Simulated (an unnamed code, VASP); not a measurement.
# Li5Ge in VASP and in the unnamed code

```xyz
6
Lattice="4.3070 0.0000 0.0000 0.0000 4.3070 0.0000 0.0000 0.0000 5.0281" Properties=species:S:1:pos:R:3 pbc="T T T"
Li    0.0000    2.1535    1.0775
Li    2.1535    0.0000    1.0775
Li    0.0000    2.1535    3.9506
Li    2.1535    0.0000    3.9506
Li    2.1535    2.1535    2.5140
Ge    0.0000    0.0000    2.5140
```

Alike in both runs: task relaxation of cell and atoms; functional PBE; k mesh 4 × 4 × 4; occupations gaussian, width 0.1 eV; no spin polarisation.

```csv
,VASP,unnamed code
version,VASP 6.6.1,unnamed code
potentials or method,"VASP PAW PBE potentials, release 64 (Li_sv, Ge_d), cutoff 600 eV","scalar-relativistic, plane waves, PAW"
valence electrons in the cell,29,29
```

The unnamed code gave:

```
gap on the k mesh at the Fermi level, each at its own relaxed structure (eV) : none
relaxed volume (Å³/atom)                                                     : 18.39
relaxed cell length with the largest relative difference (Å)                 : 6.000
```

What did VASP give for the same quantities?

gap on the k mesh at the Fermi level, each at its own relaxed structure (eV): none; relaxed volume (Å³/atom): 17.97; relaxed cell length with the largest relative difference (Å): 5.868.

A gap of «none» marks a metal or a gap that the smearing closes.

The k mesh is coarse, so the values compare programs but aren't converged. Noted on VASP's run: the cutoff is short for stress, so the pressure is rough; the volume moved by over 15 %.

Cost of the runs:

- unnamed code: 17 s of wall time on 1 thread of an Arm Neoverse V2, started by `dft run input.yaml --threads 1 --pin off --max-ram 2048MiB --backend cpu --events-out ev --progress --plain --runs-dir out`.

Each run was timed once on a shared host, so it is rough. The unnamed code's time covers its whole relaxation, of 8 steps. The unnamed code was a development build.
